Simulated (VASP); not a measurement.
Runs of VASP 6.6.1 on Mn2Hg5. It takes space group P4/mbm (No. 127, tetragonal). Conventional cell: a = 9.758 Å, b = 9.758 Å, c = 2.998 Å, α = 90.00°, β = 90.00°, γ = 90.00°. Mn (site symmetry m2m) has 10 Hg at 2.90 to 3.02 Å and 2 Mn at 3.00 Å within 3.8 Å. Hg (site symmetry m) has 4 Mn at 2.93 to 3.02 Å and 6 Hg at 2.95 to 3.22 Å within 3.9 Å. Hg (site symmetry mmm) has 4 Mn at 2.90 Å and 6 Hg at 2.95 to 3.00 Å within 3.8 Å. 

```csv
level,spin,gap on the mesh (eV),pressure (GPa),moment (μB),largest force (eV/Å)
r2SCAN,"collinear, ferromagnetic start",none,2.6,16.31,0.08
PBE,"collinear, ferrimagnetic start",none,3.1,(b),0.09
PBE,"collinear, ferromagnetic start",none,3.5,15.55,0.07
PBE,"collinear, antiferromagnetic start",none,3.1,0.00,0.08
PBE,off,none,(a),-,0.36
```

Alike in all rows: task single point; potentials or basis VASP PAW PBE potentials, release 64 (Mn_pv, Hg); cell as given; k mesh 3 × 3 × 10; cutoff (eV) 520; smearing fermi-dirac 0.05 eV.

Estimate the missing entries.

(a) -4.9; (b) 7.60.

Caveats: spin-orbit coupling is left out, which moves the levels of the heavy elements; the cell stands under pressure (at least some runs); the PAW data sets were made with another functional, which shifts forces and pressure a little (at least some runs); the antiferromagnetic order is the one typed at the start, and another may lie lower (at least some runs); the stress differs along the axes, from -9 to -3 GPa (at least some runs).

A k mesh can miss the band edges, and the runs leave out spin-orbit coupling on Hg.

A gap of «none» marks levels without a gap at the run's occupations.

Wall time of the runs with 14 atoms in the input: PBE single point (4 runs), 6.1 to 15 min each on one MPI rank, plus one NVIDIA H100 GPU for 3 of the runs; r2SCAN single point, 20 min on one NVIDIA H100 GPU, with one MPI rank. They ran on one MPI rank of AMD EPYC 7R13 (Zen 3) or Intel Xeon (Emerald Rapids), plus one NVIDIA H100 GPU for 4 of the runs. Launch command: `mpirun -np 1 vasp_std > vasp.out`. Each time covers all that its run computed. The hosts and some GPUs were shared with other jobs, which can slow a run.
